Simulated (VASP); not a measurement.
Set up this calculation in VASP 6.6.1, as the native input.

* Task: single point
* Functional: PBEsol
* Potentials or basis: VASP PAW PBE potentials, release 64 (Te, As)
* Cutoff: 520 eV
* k mesh: 4 × 4 × 4
* Occupations: gaussian, width 0.1 eV
* Spin: no spin polarisation
* Dipole correction: no
* Further INCAR settings: ALGO = Normal; EDIFF = 1e-06; NBANDS = 25

The structure of TeAs2 lies in POSCAR:

```
TeAs2
1.0
   -3.5564540000      3.5564540000      2.9405160000
    3.5564540000     -3.5564540000      2.9405160000
    3.5564540000      3.5564540000     -2.9405160000
Te As
2 4
Direct
    0.0000000000      3.5565000000      1.4703000000
    0.0000000000      0.0000000000      0.0000000000
    1.7782000000      0.0000000000      2.2054000000
    1.7782000000      3.5565000000     -0.7351000000
    3.5565000000      1.7782000000      0.7351000000
    0.0000000000      1.7782000000      3.6756000000
```

The input as run:

INCAR

```
ALGO = Normal
EDIFF = 1E-6
ENCUT = 520
GGA = PS
ISIF = 2
ISMEAR = 0
LASPH = True
LCHARG = False
LREAL = False
LWAVE = False
NBANDS = 25
NELM = 80
PREC = Accurate
SIGMA = 0.1
```

KPOINTS

```
k-points
0
Gamma
  4 4 4
```

Potentials or basis: VASP PAW PBE potentials, release 64 (Te, As).

The run is started by

```sh
$ cat potpaw_PBE.64/Te/POTCAR potpaw_PBE.64/As/POTCAR > POTCAR
$ mpirun -np 1 vasp_std > vasp.out
```

Results of the run:

The pressure is 167.1 GPa. The largest force is 151.555 eV/Å and the band gap on the k mesh is zero (band 16 reaches 6.28 eV, above the bottom of band 17 at 6.12 eV).

Caveat: the PAW data sets were made with another functional, which shifts forces and pressure a little; spin-orbit coupling is left out, which moves the levels of the heavy elements.

Run time: 3.1 min on 1 thread of Intel(R) Xeon(R) Platinum 8124M CPU @ 3.00GHz (Skylake/Cascade Lake), on a shared host, peak memory 0.37 GiB.
